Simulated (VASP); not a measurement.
# MgS (P6_3mc) in VASP: notebook, part 2 of 2

VASP 6.6.1. The steps go on from the part before.

## Step 4: Single point, PBE (epitaxial xy strain -0.9%)

INCAR

```
  PREC = Accurate
  ENCUT = 520
  EDIFF = 1E-6
  ISMEAR = -1
  SIGMA = 0.02
  LREAL = False
  LASPH = True
  NELM = 80
  ALGO = Normal
  ISIF = 2
  LWAVE = False
  LCHARG = False
  GGA = PE
  NBANDS = 16
```

KPOINTS

```
regular mesh
0
Gamma
  12 12 4
```

POSCAR

```
MgS
1.0
    3.9936154296      0.0000000000      0.0000000000
   -1.9968077148      3.4585724150      0.0000000000
    0.0000000000      0.0000000000      6.5070653259
Mg S
2 2
Direct
    0.6666666667      0.3333333333      0.4988984925
    0.3333333333      0.6666666667      0.9988984925
    0.3333333333      0.6666666667      0.3761005075
    0.6666666667      0.3333333333      0.8761005075
```

Potentials or basis: VASP PAW PBE potentials, release 64 (Mg, S).

Run with:

```
$ cat potpaw_PBE.64/Mg/POTCAR potpaw_PBE.64/S/POTCAR > POTCAR
$ mpirun -np 1 vasp_std > vasp.out
```

OUTCAR:

```text
PREC = Accurate
   ENCUT = 520
   EDIFF = 1E-6
   ISMEAR = -1
   LREAL = False
   LASPH = True
   NELM = 80
   ISIF = 2
   GGA = PE

 ion  position               nearest neighbor table
   1  0.667  0.333  0.499-   3 2.44   3 2.44   3 2.44   4 2.45
   2  0.333  0.667  0.999-   4 2.44   4 2.44   4 2.44   3 2.45
   3  0.333  0.667  0.376-   1 2.44   1 2.44   1 2.44   2 2.45
   4  0.667  0.333  0.876-   2 2.44   2 2.44   2 2.44   1 2.45

  LATTYP: Found a hexagonal cell.
 ALAT       =     3.9936154296
 C/A-ratio  =     1.6293670336

  Lattice vectors:

 A1 = (   3.9936154296,   0.0000000000,   0.0000000000)
 A2 = (  -1.9968077148,   3.4585724150,   0.0000000000)
 A3 = (   0.0000000000,   0.0000000000,   6.5070653259)

Analysis of symmetry for initial positions (statically):
=====================================================================
 Subroutine PRICEL returns:
 Original cell was already a primitive cell.

 Routine SETGRP: Setting up the symmetry group for a
 hexagonal supercell.

 Subroutine GETGRP returns: Found 12 space group operations
 (whereof  6 operations were pure point group operations)
 out of a pool of 24 trial point group operations.

The static configuration has the point symmetry C_3v.
 The point group associated with its full space group is C_6v.

Analysis of symmetry for dynamics (positions and initial velocities):
=====================================================================
 Subroutine PRICEL returns:
 Original cell was already a primitive cell.

 Routine SETGRP: Setting up the symmetry group for a
 hexagonal supercell.

 Subroutine GETGRP returns: Found 12 space group operations
 (whereof  6 operations were pure point group operations)
 out of a pool of 24 trial point group operations.

The dynamic configuration has the point symmetry C_3v.
 The point group associated with its full space group is C_6v.

 Subroutine INISYM returns: Found 12 space group operations
 (whereof  6 operations are pure point group operations),
 and found     1 'primitive' translations

----------------------------------------------------------------------------------------

                                     Primitive cell

  volume of cell :      89.8769

  direct lattice vectors                    reciprocal lattice vectors
     3.993615430  0.000000000  0.000000000     0.250399674  0.144568319  0.000000000
    -1.996807715  3.458572415  0.000000000     0.000000000  0.289136638  0.000000000
     0.000000000  0.000000000  6.507065326     0.000000000  0.000000000  0.153679109

  length of vectors
     3.993615430  3.993615430  6.507065326     0.289136638  0.289136638  0.153679109

  position of ions in fractional coordinates (direct lattice)
     0.666666667  0.333333333  0.498898492
     0.333333333  0.666666667  0.998898492
     0.333333333  0.666666667  0.376100507
     0.666666667  0.333333333  0.876100507

  ion indices of the primitive-cell ions
   primitive index   ion index
                 1           1
                 2           2
                 3           3
                 4           4

[... 25 lines left out ...]

 Following reciprocal coordinates:
            Coordinates               Weight
  0.000000  0.000000  0.000000      1.000000
  0.083333 -0.000000  0.000000      6.000000
  0.166667 -0.000000  0.000000      6.000000
  0.250000  0.000000  0.000000      6.000000
  0.333333 -0.000000  0.000000      6.000000
  0.416667 -0.000000  0.000000      6.000000
[... 16 lines left out ...]
  0.250000  0.000000  0.250000     12.000000
  0.333333 -0.000000  0.250000     12.000000
 [... further k-points ...]
   k-points           NKPTS =     57   k-points in BZ     NKDIM =     57   number of bands    NBANDS=     16
   number of dos      NEDOS =    301   number of ions     NIONS =      4
   total plane-waves  NPLWV =  43200
   dimension x,y,z NGX =    30 NGY =   30 NGZ =   48
   dimension x,y,z NGXF=    60 NGYF=   60 NGZF=   96
   ions per type =               2   2
   NGX,Y,Z   is equivalent  to a cutoff of  12.49, 12.49, 12.26 a.u.
   NGXF,Y,Z  is equivalent  to a cutoff of  24.98, 24.98, 24.53 a.u.
 SYSTEM =  unknown system
   PREC   = accura    normal or accurate (medium, high low for compatibility)
   ISTART =      0    job   : 0-new  1-cont  2-samecut
   ICHARG =      2    charge: 1-file 2-atom 10-const
   ISPIN  =      1    spin polarized calculation?
   LNONCOLLINEAR =      F non collinear calculations
   LSORBIT =      F    spin-orbit coupling
   LASPH  =      T    aspherical Exc in radial PAW
   ENCUT  =  520.0 eV  38.22 Ry    6.18 a.u.   7.43  7.43 12.10*2*pi/ulx,y,z
   NELM   =     80;   NELMIN=  2; NELMDL= -5     # of ELM steps
   EDIFF  = 0.1E-05   stopping-criterion for ELM
   LREAL  =      F    real-space projection
   EDIFFG = 0.1E-04   stopping-criterion for IOM
   NSW    =      0    number of steps for IOM
   IBRION =     -1    ionic relax: 0-MD 1-quasi-New 2-CG
   NFREE  =      0    steps in history (QN), initial steepest desc. (CG)
   ISIF   =      2    stress and relaxation
   ISYM   =      2    0-nonsym 1-usesym 2-fastsym
   POTIM  = 0.5000    time-step for ionic-motion
   TEBEG  =    0.0;   TEEND  =   0.0 temperature during run
   PSTRESS=    0.0 pullay stress
   NELECT =      16.0000    total number of electrons
   NUPDOWN=      -1.0000    fix difference up-down
   EMIN   =  10.00;   EMAX   =-10.00  energy-range for DOS
   EFERMI =   0.00;   METHOD = LEGACY
   ISMEAR =    -1;   SIGMA  =   0.02  broadening in eV -4-tet -1-fermi 0-gaus
   EFERMI_NEDOS =   21; number of points for ismear=-14 and -15
   IALGO  =     38    algorithm
   IMIX   =      4    mixing-type and parameters
     AMIX     =   0.40;   BMIX     =  1.00
     AMIX_MAG =   1.60;   BMIX_MAG =  1.00
  volume/ion in A,a.u.               =      22.47       151.63
  Fermi-wavevector in a.u.,A,eV,Ry     =   0.920942  1.740327 11.539554  0.848133
  Thomas-Fermi vector in A             =   2.046303
   LORBIT       =      0    0 simple, 1 ext, 2 COOP (PROOUT), +10 PAW based schemes
   GGA     = PE    functional components
   LHFCALC =     F    Hartree Fock is set to
   AEXX    =    0.0000 exact exchange contribution
   IVDW    =     0    specifies the selected vdW correction
   LEPSILON=     F    determine dielectric tensor
   LRPA    =     F    only Hartree local field effects (RPA)
 non-spin polarized calculation
  energy-cutoff  :      520.00
  volume of cell :       89.88
 maximum number of plane-waves:      2442
 NGX is ok and might be reduce to    30

 number of electron      16.0000000 magnetization

 Free energy of the ion-electron system (eV)
  ---------------------------------------------------
  ext. energy  EPLUGINS =         0.00000000
  ---------------------------------------------------
  free energy    TOTEN  =       -16.96699953 eV

  energy without entropy =      -16.96699953  energy(sigma->0) =      -16.96699953

 E-fermi :   1.5426     XC(G=0):  -8.4182

 val. band max:        1.1517664815   @ k =   0.0000   0.0000   0.0000
 cond. band min:       4.7211864309   @ k =   0.0000   0.0000   0.0000
 fundamental gap:      3.5694199493
 Fermi energy:         1.5425515742

 k-point     1 :       0.0000    0.0000    0.0000
  band No.  band energies     occupation
      1     -10.1860      2.00000
      2      -9.4786      2.00000
      3      -2.0431      2.00000
      4       0.7484      2.00000
      5       0.7484      2.00000
      6       1.1350      2.00000
[... 433 lines left out ...]
      3      -1.5693      2.00000
      4      -1.1244      2.00000
      5      -0.4662      2.00000
      6       0.2912      2.00000
[... 8 lines left out ...]
     15      10.2500      0.00000
     16      11.3967      0.00000

 [... further k-points ...]

------------------------ aborting loop because EDIFF is reached ----------------------------------------

  FORCE on cell =-STRESS in cart. coord.  units (eV):
  Direction    XX          YY          ZZ          XY          YZ          ZX
  --------------------------------------------------------------------------------------
  -------------------------------------------------------------------------------------
  Total        1.0105671      1.0105671      0.5145616      0.0000000      0.0000000      0.0000000
  in kB       18.0147173     18.0147173      9.1727533      0.0000000      0.0000000      0.0000000
  external PRESSURE =      15.0673959 kB  Pullay stress =       0.0000000 kB

 VOLUME and BASIS-vectors are now :
 -----------------------------------------------------------------------------
  energy-cutoff  :      520.00
  volume of cell :       89.88
      direct lattice vectors                 reciprocal lattice vectors
     3.993615430  0.000000000  0.000000000     0.250399674  0.144568319  0.000000000
    -1.996807715  3.458572415  0.000000000     0.000000000  0.289136638  0.000000000
     0.000000000  0.000000000  6.507065326     0.000000000  0.000000000  0.153679109

 POSITION                                       TOTAL-FORCE (eV/Angst)
 -----------------------------------------------------------------------------------
      1.99681      1.15286      3.24637         0.000000     -0.000000      0.001832
     -0.00000      2.30571      6.49990        -0.000000      0.000000      0.001832
     -0.00000      2.30571      2.44731         0.000000     -0.000000     -0.001832
      1.99681      1.15286      5.70084        -0.000000      0.000000     -0.001832
 -----------------------------------------------------------------------------------
    total drift:                               -0.000000      0.000000      0.000867

  FREE ENERGIE OF THE ION-ELECTRON SYSTEM (eV)
  ---------------------------------------------------
  free  energy   TOTEN  =       -16.9669995282 eV

  energy  without entropy=      -16.9669995282  energy(sigma->0) =      -16.96699953
```

Wall time 42 s (1 thread of Intel Xeon Platinum 8488C (Sapphire Rapids), shared host); peak memory 0.23 GiB.

Results:

- Free energy: -16.9670 eV
- Pressure: 1.5 GPa
- Band gap on the k mesh: 3.57 eV

Caveat: the cell differs from its parent crystal (epitaxial xy strain -0.9%).

## Step 5: The runs side by side

| cell | gap on the mesh (eV) | pressure (GPa) | largest force (eV/Å) |
| --- | --- | --- | --- |
| a = 3.825, b = 3.825, c = 6.128 Å, angles 90.0, 90.0, 120.0°, 4 atoms, strain -5.0% | 4.28 | 13.6 | 0.01 |
| a = 3.861, b = 3.861, c = 6.454 Å, angles 90.0, 90.0, 120.0°, 4 atoms, biaxial xy strain -4.2% | 3.89 | 6.9 | 0.01 |
| a = 3.994, b = 3.994, c = 6.507 Å, angles 90.0, 90.0, 120.0°, 4 atoms, epitaxial xy strain -0.9% | 3.57 | 1.5 | - |

Alike in all rows: task single point; level PBE; potentials or basis VASP PAW PBE potentials, release 64 (Mg, S); no spin polarisation; k mesh 12 × 12 × 4; cutoff (eV) 520; smearing fermi-dirac 0.02 eV.

Caveats: the cell stands under pressure (at least some runs).

Absolute energies hang on the potentials; compare differences alone.
